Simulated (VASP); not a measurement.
**Pd: single point with r2SCAN**

Crystal: Pd.

```
Pd
1.0
     2.75310    0.00000    0.00000
    -1.37655    2.38426    0.00000
     0.00000    0.00000    9.10900
Pd
4
Cartesian
  0.0000 0.0000 0.0000
  0.0000 1.5895 2.2773
  0.0000 0.0000 4.5545
  1.3766 0.7948 6.8318
```

This isn't the form of Pd at room conditions, which is fcc.

```yaml
Program: VASP 6.6.1
Task: single point
Functional: r2SCAN
Potentials_or_basis: VASP PAW PBE potentials, release 64 (Pd)
Cutoff: 520 eV
k_mesh: 18 × 18 × 6
Occupations: gaussian, width 0.1 eV
Spin: no spin polarisation
Dipole_correction: no
Further_INCAR_settings: ALGO = Normal; EDIFF = 1e-06; NBANDS = 28
```

```json
{
  "Pressure": "0.7 GPa",
  "Band gap on the k mesh": "zero (bands 20 and 21 overlap by 0.98 eV)"
}
```

Levels at points of the mesh, in eV from the Fermi level:
```
           k point  band 16  band 17  band 18  band 19  band 20  band 21  band 22  band 23  band 24  band 25
(0.00, 0.00, 0.00)    -1.56    -1.56    -1.09    -1.09    -0.74    -0.74    -0.15    -0.15     1.19     7.38
(0.50, 0.00, 0.00)     0.00     0.08     0.18     0.19     0.21     1.74     2.71     3.98     4.47     8.26
(0.00, 0.00, 0.50)    -1.34    -1.34    -1.34    -0.77    -0.77    -0.40    -0.40    -0.40    -0.40    10.16
(0.50, 0.00, 0.50)    -0.55     0.02     0.02     0.18     0.18     2.72     2.72     4.14     4.14     8.47
```

Wall time 14 min on 1 thread of Intel(R) Xeon(R) 6975P-C (Granite Rapids), with other jobs on the host, peak memory 0.3 GiB.

Caveat: the PAW data sets were made with another functional, which shifts forces and pressure a little.
